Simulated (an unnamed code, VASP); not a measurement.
**Two plane-wave programs on Ag3Cl**

File INCAR:

```
PREC = Accurate
ENCUT = 520
EDIFF = 1E-6
ISMEAR = -1
SIGMA = 0.05
LREAL = False
LASPH = True
NELM = 60
ALGO = Normal
ISIF = 2
LWAVE = False
LCHARG = True
GGA = PE
LELF = True
LVHAR = True
NBANDS = 50
```

Contents of KPOINTS:

```
regular mesh
0
Gamma
  5 5 6
```

Contents of POSCAR:

```
Ag3Cl
1.0
    6.2702023382      0.0000000000      0.0000000000
   -3.1351011691      5.4301545118      0.0000000000
    0.0000000000      0.0000000000      4.7730980000
Ag Cl
6 2
Direct
    0.1547060050      0.3094120100      0.2500000000
    0.1547060050      0.8452939950      0.2500000000
    0.6905879900      0.8452939950      0.2500000000
    0.8452939950      0.6905879900      0.7500000000
    0.8452939950      0.1547060050      0.7500000000
    0.3094120100      0.1547060050      0.7500000000
    0.3333333333      0.6666666667      0.7500000000
    0.6666666667      0.3333333333      0.2500000000
```

input.yaml

```yaml
crystal:
  lattice:
    - [6.2702023382, 0.0, 0.0]
    - [-3.1351011691, 5.4301545118, 0.0]
    - [0.0, 0.0, 4.773098]
  atoms:
    - { symbol: Ag, position: [0.154706005, 0.30941201, 0.25] }
    - { symbol: Ag, position: [0.154706005, 0.845293995, 0.25] }
    - { symbol: Ag, position: [0.69058799, 0.845293995, 0.25] }
    - { symbol: Ag, position: [0.845293995, 0.69058799, 0.75] }
    - { symbol: Ag, position: [0.845293995, 0.154706005, 0.75] }
    - { symbol: Ag, position: [0.30941201, 0.154706005, 0.75] }
    - { symbol: Cl, position: [0.3333333333, 0.6666666667, 0.75] }
    - { symbol: Cl, position: [0.6666666667, 0.3333333333, 0.25] }
hamiltonian:
  xc: pbe
  pseudopotentials: { kind: paw }
kpoints:
  mp_grid: { grid: [5, 5, 6] }
scf:
  occupations: { method: fermi_dirac, width: 0.05 }
output:
  forces: true
  stress: true
  eigenvalues: true
```

Alike in both runs: task single point; functional PBE; k mesh 5 × 5 × 6; occupations fermi-dirac, width 0.05 eV; no spin polarisation.

|  | VASP | unnamed code |
| --- | --- | --- |
| version | VASP 6.6.1 | unnamed code |
| potentials or method | VASP PAW PBE potentials, release 64 (Ag, Cl) | unnamed-code PAW |
| plane-wave cutoff (eV) | 520 | 420 |
| valence electrons in the cell | 80 | 128 |

|  | VASP | unnamed code | unnamed code less VASP |
| --- | --- | --- | --- |
| gap on the k mesh at the Fermi level (eV) | none | none | - |
| pressure (GPa) | -0.9 | -0.8 | +0.09 |
| rms of the force components (eV/Å) | 0.066 | 0.065 | -0.0019 |

Atom by atom the forces differ by 0.002 eV/Å (rms over components). A gap of «none» marks a metal or a gap that the smearing closes. VASP's potentials hold 80 valence electrons a cell and the unnamed code's 128, so a difference there can come from the potentials and not from the codes.

How long it took:

- unnamed code: 3.7 s of wall time on 4 threads of an Arm Neoverse V1, started by `dft run input.yaml --threads 4 --pin off --max-ram 10240MiB --backend cpu --events-out ev --progress --plain --runs-dir out`.

Each run was timed once on a host shared with other jobs, which can slow it. A run may also have computed things that aren't shown. The unnamed code was a development build. These times show the scale of the cost.
